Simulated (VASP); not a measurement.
## TiO2: relaxation of cell and atoms with LDA

Crystal: TiO2.

```
Ti O
1.0
     2.96826    0.00000    0.00000
     0.00021    4.70761    0.00000
     1.48357    0.24235    7.08346
Ti O
3 6
Cartesian
  0.0111 0.0020 0.0050
  1.4933 2.3377 2.2452
  2.9797 2.6161 4.8486
  1.4969 0.9041 0.9105
  2.9795 1.5111 3.2009
  1.4967 1.6498 5.7110
  2.9804 3.3042 1.3825
  1.4963 3.4427 3.8925
  2.9811 4.0496 6.1826
```

| Quantity | Value |
| --- | --- |
| Program | VASP 6.6.1 |
| Task | relaxation of cell and atoms |
| Functional | LDA |
| Potentials or basis | VASP PAW LDA potentials, release 64 (Ti_sv, O) |
| Cutoff | 600 eV |
| k mesh | 7 × 5 × 3 |
| Occupations | fermi-dirac, width 0.05 eV |
| Spin | no spin polarisation |
| Dipole correction | no |
| Further INCAR settings | ALGO = Normal; EDIFF = 1e-07; IBRION = 2; EDIFFG = -0.01; NSW = 60; ISIF = 3 |

```yaml
Relaxed_volume: 10.60 Å³/atom
Relaxed_cell: a = 2.930 Å, b = 4.633 Å, c = 7.179 Å, α = 88.74°, β = 78.23°, γ = 90.00°
Space_group_after_relaxing_to_0.1_Å: C2/m (No. 12)
Energy_gained_by_relaxing: 9.7 meV/atom
Ionic_steps: 43
Pressure_after_relaxing: 0.0 GPa
Largest_force_after_relaxing: 0.007 eV/Å
Band_gap_on_the_k_mesh: 2.30 eV (least direct gap 2.31 eV)
```

Forces in eV/Å, atoms in the order of the input:
```
Ti   0.002  0.002  0.003
Ti   0.005  0.001 -0.001
Ti   0.002 -0.004 -0.002
O   -0.002  0.004 -0.004
O    0.000 -0.001  0.006
O   -0.002  0.000  0.001
O   -0.001  0.002 -0.003
O   -0.001  0.003 -0.003
O   -0.002 -0.006  0.002
```

Step by step:
```
step  energy change (eV)  largest force (eV/Å)  pressure (GPa)  volume (Å³)
   1              0.0000                0.4179           -7.83        98.98
   3             -0.0821                0.2002           -0.37        96.00
   5             -0.0855                0.1500            0.02        95.61
   7             -0.0862                0.0924           -0.09        95.52
   9             -0.0867                0.0232           -0.01        95.50
  11             -0.0869                0.0127           -0.05        95.45
  13             -0.0870                0.0269            0.08        95.38
  15             -0.0870                0.0122            0.01        95.41
  17             -0.0870                0.0199           -0.04        95.42
  19             -0.0871                0.0123            0.01        95.39
  21             -0.0871                0.0252            0.08        95.35
  23             -0.0872                0.0300           -0.06        95.37
  25             -0.0872                0.0182           -0.01        95.36
  27             -0.0873                0.0156            0.02        95.35
  29             -0.0873                0.0202           -0.01        95.35
  31             -0.0874                0.0319            0.01        95.35
  33             -0.0875                0.0189            0.01        95.36
  35             -0.0875                0.0501           -0.03        95.38
  37             -0.0876                0.0176            0.00        95.37
  39             -0.0877                0.0301            0.08        95.37
  41             -0.0877                0.0129           -0.01        95.40
  43             -0.0877                0.0067           -0.02        95.40
```

Final structure:
```cif
data_structure
_symmetry_space_group_name_H-M 'P 1'
_symmetry_Int_Tables_number 1
_cell_length_a 2.9303
_cell_length_b 4.6333
_cell_length_c 7.1793
_cell_angle_alpha 88.741
_cell_angle_beta 78.226
_cell_angle_gamma 90.002
_cell_volume 95.40
loop_
_atom_site_label
_atom_site_type_symbol
_atom_site_fract_x
_atom_site_fract_y
_atom_site_fract_z
_atom_site_occupancy
Ti1 Ti 0.00344 0.00036 0.00070 1
Ti2 Ti 0.34462 0.48627 0.31790 1
Ti3 Ti 0.66221 0.51449 0.68353 1
O1 O 0.44089 0.19119 0.12660 1
O2 O 0.77943 0.29665 0.44915 1
O3 O 0.10264 0.30186 0.80305 1
O4 O 0.90489 0.69889 0.19837 1
O5 O 0.22796 0.70409 0.55224 1
O6 O 0.56677 0.80959 0.87480 1
```

Levels at points of the mesh, in eV from the valence-band top:
| k point | band 32 | band 33 | band 34 | band 35 | band 36 | band 37 | band 38 | band 39 | band 40 | band 41 |
| --- | --- | --- | --- | --- | --- | --- | --- | --- | --- | --- |
| (0.00, 0.00, 0.00) | -0.95 | -0.39 | -0.33 | -0.24 | -0.01 | 2.30 | 2.73 | 2.85 | 2.98 | 3.24 |

It took 46 min on 1 thread of Intel(R) Xeon(R) 6975P-C (Granite Rapids), on a shared host, peak memory 0.36 GiB.

A k mesh can miss the band edges.
